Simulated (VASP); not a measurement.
Input of a VASP 6.6.1 run:

File INCAR:

```
SYSTEM = Ti3Si2
PREC = Accurate
ENCUT = 520
EDIFF = 1E-7
ISMEAR = 0
SIGMA = 0.1
LREAL = .False.
LASPH = .True.
NELM = 60
ALGO = Fast
ISIF = 2
LWAVE = .False.
LCHARG = .True.
GGA = PE
LELF = .True.
LVHAR = .True.
NBANDS = 30
```

The input KPOINTS:

```
Automatic mesh
0
Gamma
  12 12 8
  0 0 0
```

POSCAR

```
Ti3Si2
1.0
    4.3136011726      0.0000000000      0.0000000000
   -2.1568005863      3.7356881973      0.0000000000
    0.0000000000      0.0000000000      5.4296340159
Ti Si
3 2
Direct
    0.0000000000      0.0000000000      0.7607731770
    0.0000000000      0.0000000000      0.2392268230
    0.6666666667      0.3333333333      0.0000000000
    0.6666666667      0.3333333333      0.5000000000
    0.3333333333      0.6666666667      0.0000000000
```

Potentials or basis: VASP PAW PBE potentials, release 64 (Ti_sv, Si).

Run with:

```bash
$ cat potpaw_PBE.64/Ti_sv/POTCAR potpaw_PBE.64/Si/POTCAR > POTCAR
$ mpirun -np 1 vasp_std > vasp.out
```

Problem. Estimate the band gap on the k mesh.

Solution. Zero (bands 22 and 23 overlap by 0.60 eV).

Problem. What does it give for the pressure?

Solution. -0.1 GPa.

Problem. Predict the largest force.

Solution. 0.015 eV/Å.

Forces on the atoms (eV/Å):
```
Ti   0.000  0.000 -0.015
Ti   0.000  0.000  0.015
Ti   0.000  0.000  0.000
Si   0.000  0.000  0.000
Si   0.000  0.000  0.000
```

The PBE single point behind this (5 atoms in its input) took 15 min of wall time on one MPI rank of Intel Xeon Platinum 8259CL (Skylake/Cascade Lake). The host was shared with other jobs, which can slow a run.
